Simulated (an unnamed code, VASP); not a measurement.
C in VASP and in the unnamed code

Contents of INCAR:

```
ALGO = Normal ; EDIFF = 1E-7
ENCUT = 520 ; ISIF = 2
ISMEAR = 0 ; LASPH = True
LCHARG = False ; LREAL = False
LWAVE = False ; NBANDS = 11
NELM = 60 ; PREC = Accurate
SIGMA = 0.05
```

The input KPOINTS:

```
k-points
0
Gamma
  12 12 12
```

The input POSCAR:

```
C
1.0
    0.0000000000      1.7097638303      1.8379961176
    1.7097638303      0.0000000000      1.8379961176
    1.7097638303      1.7097638303      0.0000000000
C
2
Direct
    0.5000000000      0.5000000000      0.5000000000
    0.7500000000      0.7500000000      0.7500000000
```

Input for the unnamed code:

```yaml
crystal:
  lattice:
    - [0.0, 1.7097638303, 1.8379961176]
    - [1.7097638303, 0.0, 1.8379961176]
    - [1.7097638303, 1.7097638303, 0.0]
  atoms:
    - { symbol: C, position: [0.5, 0.5, 0.5] }
    - { symbol: C, position: [0.75, 0.75, 0.75] }
basis:
  ecutwfc: 520.0
kpoints:
  mp_grid: { grid: [12, 12, 12] }
hamiltonian:
  xc: lda
  pseudopotentials: { kind: paw, paw: { folder: soft_1 } }
scf:
  occupations: { method: gaussian, width: 0.05 }
output:
  forces: true
  stress: true
  eigenvalues: true
```

Alike in both runs: task single point; functional LDA; k mesh 12 × 12 × 12; occupations gaussian, width 0.05 eV; no spin polarisation.

|  | VASP | unnamed code |
| --- | --- | --- |
| version | VASP 6.6.1 | unnamed code |
| potentials or method | VASP PAW LDA potentials, release 64 (C), cutoff 520 eV | scalar-relativistic, plane waves, PAW |
| valence electrons in the cell | 8 | 8 |

|  | VASP | unnamed code | unnamed code less VASP |
| --- | --- | --- | --- |
| gap on the k mesh at the Fermi level (eV) | 3.32 | 3.33 | +0.008 |
| least direct gap on the mesh (eV) | 5.04 | 5.04 | -0.002 |
| pressure (GPa) | 13.8 | 12.0 | -1.82 |
| traceless stress, the component that is largest in VASP (GPa) | -50.65 | -50.74 | -0.085 |

LDA's correlation is that of Perdew and Zunger in VASP and of Perdew and Wang (1992) in the unnamed code.

How long it took:

|  | VASP | unnamed code |
| --- | --- | --- |
| wall time | not given | 1.1 s |
| run on | 1 core | 1 thread |
| processor | Intel Xeon 6975P-C | Arm Neoverse V2 |
| launch command | `mpirun -np 1 vasp_std > vasp.out` | `dft run input.yaml --threads 1 --pin off --max-ram 2048MiB --backend cpu --events-out ev --progress --plain --runs-dir out` |

Each time is that of a single run on a shared host, so it is rough. A time includes anything else that the run computed. The unnamed code was a development build.
